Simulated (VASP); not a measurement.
# MnO2 (fluorite type) (Fm-3m) in VASP: further runs

The runs below take MnO2 (fluorite type) through single point, with r2SCAN, PBE.

All numbers are computed with VASP 6.6.1; they aren't measurements. Logs are shortened: lines on timing, memory, paths and dates and some standing lists are left out, and cuts for length are marked.

## Step 1: The cell of the first run

The structure is cubic, space group Fm-3m (No. 225). Conventional cell: a = 4.681 Å, b = 4.681 Å, c = 4.681 Å, α = 90.00°, β = 90.00°, γ = 90.00°. Mn (site symmetry m-3m) has 8 O at 2.03 Å within 2.7 Å. Within 2.7 Å of O (site symmetry -43m) lie 4 Mn at 2.03 Å and 6 O at 2.34 Å.

## Step 2: Single point, r2SCAN

The input, POSCAR:

```
MnO2
1.0
    0.0000000000      2.3402932454      2.3402932454
    2.3402932454      0.0000000000      2.3402932454
    2.3402932454      2.3402932454      0.0000000000
Mn O
1 2
Direct
    0.0000000000      0.0000000000      0.0000000000
    0.2500000000      0.2500000000      0.2500000000
    0.7500000000      0.7500000000      0.7500000000
```

The input, INCAR.step1:

```
PREC = Accurate
ENCUT = 520
ISMEAR = -1
SIGMA = 0.1
LREAL = False
LASPH = True
NELM = 60
NBANDS = 20
GGA = PE
ALGO = Normal
EDIFF = 1E-4
LWAVE = True
LCHARG = False
```

The input, INCAR.step2:

```
PREC = Accurate
ENCUT = 520
EDIFF = 1E-7
ISMEAR = -1
SIGMA = 0.1
LREAL = False
LASPH = True
NELM = 60
ALGO = Normal
ISIF = 2
LWAVE = False
LCHARG = False
METAGGA = R2SCAN
LMIXTAU = True
NBANDS = 20
ISTART = 1
```

The input, KPOINTS:

```
Automatic mesh
0
Gamma
  13 13 13
```

Potentials or basis: VASP PAW PBE potentials, release 64 (Mn_pv, O).

On the command line:

```bash
cat potpaw_PBE.64/Mn_pv/POTCAR potpaw_PBE.64/O/POTCAR > POTCAR
cp INCAR.step1 INCAR
mpirun -np 1 vasp_std > vasp.out
cp INCAR.step2 INCAR
mpirun -np 1 vasp_std > vasp.out
```

OUTCAR:

```text
PREC = Accurate
   ENCUT = 520
   EDIFF = 1E-7
   ISMEAR = -1
   LREAL = False
   LASPH = True
   NELM = 60
   ISIF = 2
   METAGGA = R2SCAN
   ISTART = 1

 ion  position               nearest neighbor table
   1  0.000  0.000  0.000-   3 2.03   3 2.03   3 2.03   2 2.03   3 2.03   2 2.03   2 2.03   2 2.03

   2  0.250  0.250  0.250-   1 2.03   1 2.03   1 2.03   1 2.03
   3  0.750  0.750  0.750-   1 2.03   1 2.03   1 2.03   1 2.03

  LATTYP: Found a face centered cubic cell.
 ALAT       =     4.6805864908

  Lattice vectors:

 A1 = (   0.0000000000,   2.3402932454,   2.3402932454)
 A2 = (   2.3402932454,   0.0000000000,   2.3402932454)
 A3 = (   2.3402932454,   2.3402932454,   0.0000000000)

Analysis of symmetry for initial positions (statically):
=====================================================================
 Subroutine PRICEL returns:
 Original cell was already a primitive cell.

 Routine SETGRP: Setting up the symmetry group for a
 face centered cubic supercell.

 Subroutine GETGRP returns: Found 48 space group operations
 (whereof 48 operations were pure point group operations)
 out of a pool of 48 trial point group operations.

The static configuration has the point symmetry O_h .

Analysis of symmetry for dynamics (positions and initial velocities):
=====================================================================
 Subroutine PRICEL returns:
 Original cell was already a primitive cell.

 Routine SETGRP: Setting up the symmetry group for a
 face centered cubic supercell.

 Subroutine GETGRP returns: Found 48 space group operations
 (whereof 48 operations were pure point group operations)
 out of a pool of 48 trial point group operations.

The dynamic configuration has the point symmetry O_h .

 Subroutine INISYM returns: Found 48 space group operations
 (whereof 48 operations are pure point group operations),
 and found     1 'primitive' translations

----------------------------------------------------------------------------------------

                                     Primitive cell

  volume of cell :      25.6354

  direct lattice vectors                    reciprocal lattice vectors
     0.000000000  2.340293245  2.340293245    -0.213648440  0.213648440  0.213648440
     2.340293245  0.000000000  2.340293245     0.213648440 -0.213648440  0.213648440
     2.340293245  2.340293245  0.000000000     0.213648440  0.213648440 -0.213648440

  length of vectors
     3.309674448  3.309674448  3.309674448     0.370049952  0.370049952  0.370049952

  position of ions in fractional coordinates (direct lattice)
     0.000000000  0.000000000  0.000000000
     0.250000000  0.250000000  0.250000000
     0.750000000  0.750000000  0.750000000

  ion indices of the primitive-cell ions
   primitive index   ion index
                 1           1
                 2           2
                 3           3

----------------------------------------------------------------------------------------

 KPOINTS: Automatic mesh

Automatic generation of k-mesh.
 Grid dimensions read from file:
 generate k-points for:   13   13   13

 Generating k-lattice:

  Cartesian coordinates                     Fractional coordinates (reciprocal lattice)
    -0.016434495  0.016434495  0.016434495     0.076923077  0.000000000  0.000000000
     0.016434495 -0.016434495  0.016434495     0.000000000  0.076923077  0.000000000
     0.016434495  0.016434495 -0.016434495     0.000000000  0.000000000  0.076923077

  Length of vectors
     0.028465381  0.028465381  0.028465381

  Shift w.r.t. Gamma in fractional coordinates (k-lattice)
     0.000000000  0.000000000  0.000000000

 Subroutine IBZKPT returns following result:
 ===========================================

 Found     84 irreducible k-points:

 Following reciprocal coordinates:
            Coordinates               Weight
  0.000000  0.000000  0.000000      1.000000
  0.076923  0.000000  0.000000      8.000000
  0.153846  0.000000  0.000000      8.000000
  0.230769  0.000000  0.000000      8.000000
  0.307692  0.000000  0.000000      8.000000
  0.384615  0.000000  0.000000      8.000000
[... 16 lines left out ...]
  0.384615  0.153846  0.000000     24.000000
  0.461538  0.153846  0.000000     24.000000
 [... further k-points ...]
   k-points           NKPTS =     84   k-points in BZ     NKDIM =     84   number of bands    NBANDS=     20
   number of dos      NEDOS =    301   number of ions     NIONS =      3
   total plane-waves  NPLWV =  21952
   dimension x,y,z NGX =    28 NGY =   28 NGZ =   28
   dimension x,y,z NGXF=    56 NGYF=   56 NGZF=   56
   ions per type =               1   2
   NGX,Y,Z   is equivalent  to a cutoff of  14.06, 14.06, 14.06 a.u.
   NGXF,Y,Z  is equivalent  to a cutoff of  28.13, 28.13, 28.13 a.u.
 SYSTEM =  unknown system
   PREC   = accura    normal or accurate (medium, high low for compatibility)
   ISTART =      1    job   : 0-new  1-cont  2-samecut
   ICHARG =      0    charge: 1-file 2-atom 10-const
   ISPIN  =      1    spin polarized calculation?
   LNONCOLLINEAR =      F non collinear calculations
   LSORBIT =      F    spin-orbit coupling
   LASPH  =      T    aspherical Exc in radial PAW
   ENCUT  =  520.0 eV  38.22 Ry    6.18 a.u.   6.15  6.15  6.15*2*pi/ulx,y,z
   NELM   =     60;   NELMIN=  2; NELMDL=  0     # of ELM steps
   EDIFF  = 0.1E-06   stopping-criterion for ELM
   LREAL  =      F    real-space projection
   EDIFFG = 0.1E-05   stopping-criterion for IOM
   NSW    =      0    number of steps for IOM
   IBRION =     -1    ionic relax: 0-MD 1-quasi-New 2-CG
   NFREE  =      0    steps in history (QN), initial steepest desc. (CG)
   ISIF   =      2    stress and relaxation
   ISYM   =      2    0-nonsym 1-usesym 2-fastsym
   POTIM  = 0.5000    time-step for ionic-motion
   TEBEG  =    0.0;   TEEND  =   0.0 temperature during run
   PSTRESS=    0.0 pullay stress
   NELECT =      25.0000    total number of electrons
   NUPDOWN=      -1.0000    fix difference up-down
   EMIN   =  10.00;   EMAX   =-10.00  energy-range for DOS
   EFERMI =   0.00;   METHOD = LEGACY
   ISMEAR =    -1;   SIGMA  =   0.10  broadening in eV -4-tet -1-fermi 0-gaus
   EFERMI_NEDOS =   21; number of points for ismear=-14 and -15
   IALGO  =     38    algorithm
   IMIX   =      4    mixing-type and parameters
     AMIX     =   0.40;   BMIX     =  1.00
     AMIX_MAG =   1.60;   BMIX_MAG =  1.00
  volume/ion in A,a.u.               =       8.55        57.67
  Fermi-wavevector in a.u.,A,eV,Ry     =   1.623459  3.067892 35.859758  2.635618
  Thomas-Fermi vector in A             =   2.716905
   LORBIT       =      0    0 simple, 1 ext, 2 COOP (PROOUT), +10 PAW based schemes
   METAGGA = R2SCAN    functional components
   LHFCALC =     F    Hartree Fock is set to
   AEXX    =    0.0000 exact exchange contribution
   IVDW    =     0    specifies the selected vdW correction
   LEPSILON=     F    determine dielectric tensor
   LRPA    =     F    only Hartree local field effects (RPA)
 non-spin polarized calculation
  energy-cutoff  :      520.00
  volume of cell :       25.64
 maximum number of plane-waves:       702
 NGX is ok and might be reduce to    28
   NGX = 13   NGY = 13   NGZ = 13

 number of electron      24.9999995 magnetization

 Free energy of the ion-electron system (eV)
  ---------------------------------------------------
  ext. energy  EPLUGINS =         0.00000000
  ---------------------------------------------------
  free energy    TOTEN  =       -30.08650620 eV

  energy without entropy =      -29.94682753  energy(sigma->0) =      -30.01666687

 E-fermi :   6.0879     XC(G=0): -13.5319

 val. band max:        6.0869353876   @ k =  -0.4615   0.3077   0.0769
 cond. band min:       6.0974180440   @ k =   0.4615   0.2308   0.0000
 fundamental gap:      0.0104826564
 Fermi energy:         6.0879143125

 k-point     1 :       0.0000    0.0000    0.0000
  band No.  band energies     occupation
      1     -44.0645      2.00000
      2     -44.0642      2.00000
      3     -44.0642      2.00000
      4     -15.4813      2.00000
      5     -10.9338      2.00000
      6      -0.3411      2.00000
[... 12 lines left out ...]
     19      20.4975      0.00000
     20      20.4978      0.00000

 k-point     2 :       0.0769    0.0000    0.0000
  band No.  band energies     occupation
      1     -44.0671      2.00000
      2     -44.0648      2.00000
      3     -44.0646      2.00000
      4     -15.4129      2.00000
      5     -11.0256      2.00000
      6      -0.2890      2.00000
[... 12 lines left out ...]
     19      20.6957      0.00000
     20      20.6958      0.00000

 k-point     3 :       0.1538    0.0000    0.0000
  band No.  band energies     occupation
      1     -44.0749      2.00000
      2     -44.0659      2.00000
      3     -44.0657      2.00000
      4     -15.2128      2.00000
      5     -11.2806      2.00000
      6      -0.1395      2.00000
[... 12 lines left out ...]
     19      21.2709      0.00000
     20      21.2710      0.00000

 k-point     4 :       0.2308    0.0000    0.0000
  band No.  band energies     occupation
      1     -44.0858      2.00000
      2     -44.0675      2.00000
      3     -44.0673      2.00000
      4     -14.8996      2.00000
      5     -11.6488      2.00000
      6       0.0854      2.00000
[... 12 lines left out ...]
     19      22.1703      0.00000
     20      22.1704      0.00000

 k-point     5 :       0.3077    0.0000    0.0000
  band No.  band energies     occupation
      1     -44.0973      2.00000
      2     -44.0692      2.00000
      3     -44.0689      2.00000
      4     -14.5007      2.00000
      5     -12.0797      2.00000
      6       0.3461      2.00000
[... 12 lines left out ...]
     19      23.3113      0.00000
     20      23.3115      0.00000

 k-point     6 :       0.3846    0.0000    0.0000
  band No.  band energies     occupation
      1     -44.1069      2.00000
      2     -44.0706      2.00000
      3     -44.0703      2.00000
      4     -14.0513      2.00000
      5     -12.5365      2.00000
      6       0.5834      2.00000
[... 12 lines left out ...]
     19      24.5665      0.00000
     20      24.5667      0.00000

 k-point     7 :       0.4615    0.0000    0.0000
  band No.  band energies     occupation
      1     -44.1123      2.00000
      2     -44.0713      2.00000
      3     -44.0711      2.00000
      4     -13.6102      2.00000
      5     -12.9752      2.00000
      6       0.7275      2.00000
[... 12 lines left out ...]
     19      25.6539      0.00000
     20      25.6541      0.00000
[... 277 lines left out ...]
 k-point    20 :       0.1538    0.1538    0.0000
  band No.  band energies     occupation
      1     -44.0754      2.00000
      2     -44.0679      2.00000
      3     -44.0678      2.00000
      4     -15.1274      2.00000
      5     -11.3662      2.00000
      6      -0.2252      2.00000
[... 12 lines left out ...]
     19      21.8147      0.00000
     20      21.8147      0.00000

 k-point    21 :       0.2308    0.1538    0.0000
  band No.  band energies     occupation
      1     -44.0825      2.00000
      2     -44.0696      2.00000
      3     -44.0695      2.00000
      4     -14.9015      2.00000
      5     -11.6089      2.00000
      6      -0.1206      2.00000
[... 12 lines left out ...]
     19      22.4528      0.00000
     20      22.5508      0.00000

 k-point    22 :       0.3077    0.1538    0.0000
  band No.  band energies     occupation
      1     -44.0918      2.00000
      2     -44.0717      2.00000
      3     -44.0714      2.00000
      4     -14.5790      2.00000
      5     -11.9370      2.00000
      6       0.0598      2.00000
[... 12 lines left out ...]
     19      23.1548      0.00000
     20      23.5029      0.00000

 k-point    23 :       0.3846    0.1538    0.0000
  band No.  band energies     occupation
      1     -44.1007      2.00000
      2     -44.0743      2.00000
      3     -44.0727      2.00000
      4     -14.1908      2.00000
      5     -12.3128      2.00000
      6       0.1714      2.00000
[... 12 lines left out ...]
     19      23.9201      0.00000
     20      24.5743      0.00000

 k-point    24 :       0.4615    0.1538    0.0000
  band No.  band energies     occupation
      1     -44.1071      2.00000
      2     -44.0768      2.00000
      3     -44.0733      2.00000
      4     -13.7734      2.00000
      5     -12.7106      2.00000
      6       0.0932      2.00000
[... 12 lines left out ...]
     19      24.6733      0.00000
     20      25.6179      0.00000

 [... further k-points ...]
[... 5 lines left out ...]
  --------------------------------------------------------------------------------------
  -------------------------------------------------------------------------------------
  Total       -2.6246617     -2.6246617     -2.6246617     -0.0000000      0.0000000     -0.0000000
  in kB     -164.0374777   -164.0374777   -164.0374777     -0.0000000      0.0000000     -0.0000000
  external PRESSURE =    -164.0374777 kB  Pullay stress =       0.0000000 kB

 VOLUME and BASIS-vectors are now :
 -----------------------------------------------------------------------------
  energy-cutoff  :      520.00
  volume of cell :       25.64
      direct lattice vectors                 reciprocal lattice vectors
     0.000000000  2.340293245  2.340293245    -0.213648440  0.213648440  0.213648440
     2.340293245  0.000000000  2.340293245     0.213648440 -0.213648440  0.213648440
     2.340293245  2.340293245  0.000000000     0.213648440  0.213648440 -0.213648440

 POSITION                                       TOTAL-FORCE (eV/Angst)
 -----------------------------------------------------------------------------------
      0.00000      0.00000      0.00000         0.000000     -0.000000      0.000000
      1.17015      1.17015      1.17015        -0.000000     -0.000000     -0.000000
      3.51044      3.51044      3.51044         0.000000      0.000000      0.000000
 -----------------------------------------------------------------------------------
    total drift:                               -0.000000     -0.000000      0.000000

  FREE ENERGIE OF THE ION-ELECTRON SYSTEM (eV)
  ---------------------------------------------------
  free  energy   TOTEN  =       -30.0865061995 eV

  energy  without entropy=      -29.9468275318  energy(sigma->0) =      -30.01666687
```

Wall time 6.5 min (1 thread of Intel Xeon 8259CL, shared host); peak memory 0.19 GiB.

Results:

```yaml
Free_energy: -30.0865 eV
Pressure: -16.4 GPa
Band_gap_on_the_k_mesh: zero (an odd number of electrons rules out a gap without spin polarisation)
```

Caveat: the cell stands under tension; the PAW data sets were made with another functional, which shifts forces and pressure a little; an odd number of electrons without spin polarisation forces a metal; a magnetic or distorted state may lie lower; the run has no spin polarisation; semilocal functionals often make such compounds metallic where correlation or magnetic order opens a gap, which also shifts bond lengths.

## Step 3: Single point, r2SCAN

POSCAR is that of step 2.

The input, INCAR.step1:

```
SYSTEM = MnO2
PREC = Accurate ; ENCUT = 520
ISMEAR = -1 ; SIGMA = 0.1
LREAL = .False. ; LASPH = .True.
NELM = 100 ; NBANDS = 20
GGA = PE ; ALGO = Normal
EDIFF = 1E-4 ; LWAVE = .True.
LCHARG = .False.
```

The input, INCAR.step2:

```
SYSTEM = MnO2
PREC = Accurate ; ENCUT = 520
EDIFF = 1E-6 ; ISMEAR = -1
SIGMA = 0.1 ; LREAL = .False.
LASPH = .True. ; NELM = 100
ALGO = Normal ; ISIF = 2
LWAVE = .False. ; LCHARG = .True.
METAGGA = R2SCAN ; LMIXTAU = .True.
LELF = .True. ; LVHAR = .True.
NBANDS = 20 ; ISTART = 1
```

The input, KPOINTS:

```
Automatic mesh
0
Gamma
  13 13 13
  0 0 0
```

Potentials or basis: VASP PAW PBE potentials, release 64 (Mn_pv, O).

On the command line:

```bash
cat potpaw_PBE.64/Mn_pv/POTCAR potpaw_PBE.64/O/POTCAR > POTCAR
cp INCAR.step1 INCAR
mpirun -np 1 vasp_std > vasp.out
cp INCAR.step2 INCAR
mpirun -np 1 vasp_std > vasp.out
```

It took 6.4 min on 1 thread of Intel Xeon 8259CL, shared host; peak memory 0.19 GiB.

It converged, with:

| Quantity | Value |
| --- | --- |
| Free energy | -30.0865 eV |
| Pressure | -16.4 GPa |
| Band gap on the k mesh | zero (an odd number of electrons rules out a gap without spin polarisation) |

Levels at points of the mesh, in eV from the Fermi level:
| k point | band 10 | band 11 | band 12 | band 13 | band 14 | band 15 | band 16 | band 17 |
| --- | --- | --- | --- | --- | --- | --- | --- | --- |
| (0.00, 0.00, 0.00) | -1.12 | -1.12 | -0.79 | -0.79 | 3.30 | 3.30 | 3.30 | 8.54 |

Caveat: the cell stands under tension; the PAW data sets were made with another functional, which shifts forces and pressure a little; an odd number of electrons without spin polarisation forces a metal; a magnetic or distorted state may lie lower; the run has no spin polarisation; semilocal functionals often make such compounds metallic where correlation or magnetic order opens a gap, which also shifts bond lengths. Spin polarisation is off, so any magnetic state and its effect on volume and gap are missing.

(Part 1 of 2 ends here.)
